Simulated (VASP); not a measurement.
Write the native input for VASP 6.6.1 that does the following.

```
Task                   : relaxation of cell and atoms
Functional             : PBE
Potentials or basis    : VASP PAW PBE potentials, release 64 (Ti_sv, Al)
Cutoff                 : 600 eV
k mesh                 : 6 × 6 × 8
Occupations            : gaussian, width 0.1 eV
Spin                   : no spin polarisation
Dipole correction      : no
Further INCAR settings : ALGO = Fast; EDIFF = 1e-06; IBRION = 2; EDIFFG = -0.01; NSW = 100; ISIF = 3
```

The structure of Ti3Al2 lies in POSCAR:

```
Ti3Al2
1.0
    6.4868760934      0.0000000000      0.0000000000
    0.0000000000      6.4868760934      0.0000000000
    0.0000000000      0.0000000000      3.9055158766
Ti Al
6 4
Direct
    0.0000000000      0.0000000000      0.0000000000
    0.5000000000      0.5000000000      0.5000000000
    0.8986818103      0.3002038499      0.5000000000
    0.1013181897      0.6997961501      0.5000000000
    0.6997961501      0.8986818103      0.5000000000
    0.3002038499      0.1013181897      0.5000000000
    0.7998714793      0.6015131319      0.0000000000
    0.2001285207      0.3984868681      0.0000000000
    0.6015131319      0.2001285207      0.0000000000
    0.3984868681      0.7998714793      0.0000000000
```

The input as run:

INCAR

```
SYSTEM = Ti3Al2
PREC     = Accurate       ! precision mode
ENCUT    = 600            ! plane-wave cutoff, eV
EDIFF    = 1E-6           ! SCF threshold, eV
ISMEAR   = 0              ! smearing method
SIGMA    = 0.1            ! smearing width, eV
LREAL    = .False.        ! projectors in reciprocal space
LASPH    = .True.         ! aspherical terms in the spheres
NELM     = 80             ! most SCF steps
ALGO     = Fast           ! electronic algorithm
ISIF     = 3              ! what is computed and relaxed
LWAVE    = .False.        ! write WAVECAR
LCHARG   = .False.        ! write CHGCAR
GGA      = PE             ! functional
IBRION   = 2              ! ionic algorithm
NSW      = 100            ! ionic steps
EDIFFG   = -0.01          ! ionic threshold
```

KPOINTS

```
regular mesh
0
Gamma
  6 6 8
  0 0 0
```

Potentials or basis: VASP PAW PBE potentials, release 64 (Ti_sv, Al).

Launch:

```bash
$ cat potpaw_PBE.64/Ti_sv/POTCAR potpaw_PBE.64/Al/POTCAR > POTCAR
$ mpirun -np 1 vasp_std > vasp.out
```

Results of the run:

```yaml
Relaxed_volume: 16.42 Å³/atom
Relaxed_cell: a = 6.478 Å, b = 6.478 Å, c = 3.913 Å, α = 90.00°, β = 90.00°, γ = 90.00°
Space_group_after_relaxing_to_0.1_Å: P4/m (No. 83)
Energy_gained_by_relaxing: 0.1 meV/atom
Ionic_steps: 7
Pressure_after_relaxing: 0.0 GPa
Largest_force_after_relaxing: 0.005 eV/Å
Band_gap_on_the_k_mesh: zero (bands 42 and 43 overlap by 0.75 eV)
```

Run time: 2.4 h on 1 thread of Oxide Virtual Turin-like Processor (shared host), peak memory 0.56 GiB.
